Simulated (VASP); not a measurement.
# Ta2C: single point with r2SCAN

Crystal: Ta2C.

```
Ta C
1.0
     3.04797    0.00000    0.00000
    -1.52399    2.63962    0.00000
     0.00000    0.00000    4.84113
Ta C
2 1
Direct
  0.33333 0.66667 0.25640
  0.66667 0.33333 0.74360
  0.00000 0.00000 0.00000
```

- Program: VASP 6.6.1
- Task: single point
- Functional: r2SCAN
- Potentials or basis: VASP PAW PBE potentials, release 64 (Ta_sv_GW, C)
- Cutoff: 770 eV
- k mesh: 12 × 12 × 7
- Occupations: fermi-dirac, width 0.1 eV
- Spin: no spin polarisation

The pressure is 18.8 GPa, the largest force is 0.023 eV/Å and the band gap on the k mesh is zero (bands 15 and 16 overlap by 0.78 eV).

Forces in eV/Å, atoms in the order of the input:
```
Ta   0.000  0.000  0.023
Ta   0.000  0.000 -0.023
C    0.000  0.000  0.000
```

Stress tensor (GPa, compression positive):
```
18.60  0.00  0.00
 0.00 18.60  0.00
 0.00  0.00 19.10
```

Levels at points of the mesh, in eV from the Fermi level:
| k point | band 11 | band 12 | band 13 | band 14 | band 15 | band 16 | band 17 | band 18 | band 19 | band 20 |
| --- | --- | --- | --- | --- | --- | --- | --- | --- | --- | --- |
| (0.00, 0.00, 0.00) | -3.94 | -3.94 | -3.42 | 0.01 | 0.53 | 0.53 | 1.28 | 1.28 | 2.50 | 2.50 |
| (0.50, 0.00, 0.00) | -4.86 | -4.44 | -4.21 | -2.18 | -0.34 | 3.53 | 3.82 | 5.12 | 5.77 | 5.79 |

Wall time 9.6 min on 1 thread of Intel(R) Xeon(R) Platinum 8488C (Sapphire Rapids) (shared host), peak memory 0.32 GiB.

Caveat: the cell stands under pressure; the PAW data sets were made with another functional, which shifts forces and pressure a little; spin-orbit coupling is left out, which moves the levels of the heavy elements.
